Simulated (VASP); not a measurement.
Runs of VASP 6.6.1 on BAs. The structure is that of space group F-43m (No. 216), or close to it. The cells are those of the table. 

```tsv
task	cell	k mesh	smearing	gap on the mesh (eV)	pressure (GPa)
single point	a = 3.295 Å, angles 60.0°, 2 atoms	10 × 10 × 10	gaussian 0.02 eV	(b)	16.0
single point	a = 3.467 Å, angles 60.0°, 2 atoms	10 × 10 × 10	gaussian 0.02 eV	(c)	-6.3
relaxation of cell and atoms	relaxed from a = 3.401 Å, angles 60.0°, 2 atoms	12 × 12 × 12	gaussian 0.01 eV	1.21	0.0
single point	a = 3.378 Å, angles 60.0°, 2 atoms	10 × 10 × 10	gaussian 0.01 eV	1.18	3.4
single point	a = 3.500 Å, angles 60.0°, 2 atoms	10 × 10 × 10	gaussian 0.02 eV	(a)	-9.1
single point	a = 3.366 Å, angles 60.0°, 2 atoms	10 × 10 × 10	gaussian 0.02 eV	1.16	(d)
```

Alike in all rows: level PBE; potentials or basis VASP PAW PBE potentials, release 64 (B, As); no spin polarisation; cutoff (eV) 500.

**Question.** Estimate the missing entries.

**Answer.** (a) 1.28; (b) 1.10; (c) 1.25; (d) 5.0.

Caveats: the cell stands under pressure (at least some runs); the cell stands under tension (at least some runs).

A k mesh can miss the band edges, and the runs leave out spin-orbit coupling on As.

Wall-clock times with 2 atoms in the input: PBE single point (5 runs), 7.6 to 33 s each; PBE cell relaxation, 62 s. They ran on one MPI rank of Intel Xeon (Emerald Rapids) or Intel Xeon 8481C. Launch command: `mpirun -np 1 vasp_std > vasp.out`. The times give a sense of scale, and aren't a controlled comparison. The hosts were shared with other jobs, which can slow a run.
